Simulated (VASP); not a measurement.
Input of a VASP 6.6.1 run:

The input INCAR:

```
ALGO = Normal
EDIFF = 1E-6
ENCUT = 520
GGA = PE
ISIF = 2
ISMEAR = 0
LASPH = True
LCHARG = False
LREAL = False
LWAVE = False
NBANDS = 26
NELM = 60
PREC = Accurate
SIGMA = 0.05
```

The input KPOINTS:

```
k-points
0
Gamma
  12 12 6
```

Contents of POSCAR:

```
GaN
1.0
    3.1799996605      0.0000000000      0.0000000000
   -1.5899998303      2.7539604900      0.0000000000
    0.0000000000      0.0000000000      5.1660000000
Ga N
2 2
Direct
    0.4649240011      0.8116356781     -0.0823531478
    0.5194229845      0.1096625314      0.5911513774
    0.2502931025      0.6759861349      0.3849658000
    0.7653599119      0.4027156556      0.8562359704
```

Potentials or basis: VASP PAW PBE potentials, release 64 (Ga_d, N).

Command:

```console
$ cat potpaw_PBE.64/Ga_d/POTCAR potpaw_PBE.64/N/POTCAR > POTCAR
$ mpirun -np 1 vasp_std > vasp.out
```

(1) Estimate the pressure.

(2) Estimate the band gap on the k mesh.

Results:

(1) 68.2 GPa.

(2) zero (bands 18 and 19 overlap by 0.14 eV).

Caveat: the cell stands under pressure; semilocal functionals underestimate gaps, so a narrow gap can read as zero; forces of over 1 eV/Å act on the atoms, so gaps and moduli don't describe the material at rest.

The PBE single point behind this (4 atoms in its input) needed 7.8 min of wall time on one MPI rank of Intel Xeon 8259CL. The host was shared, so the time is rough.
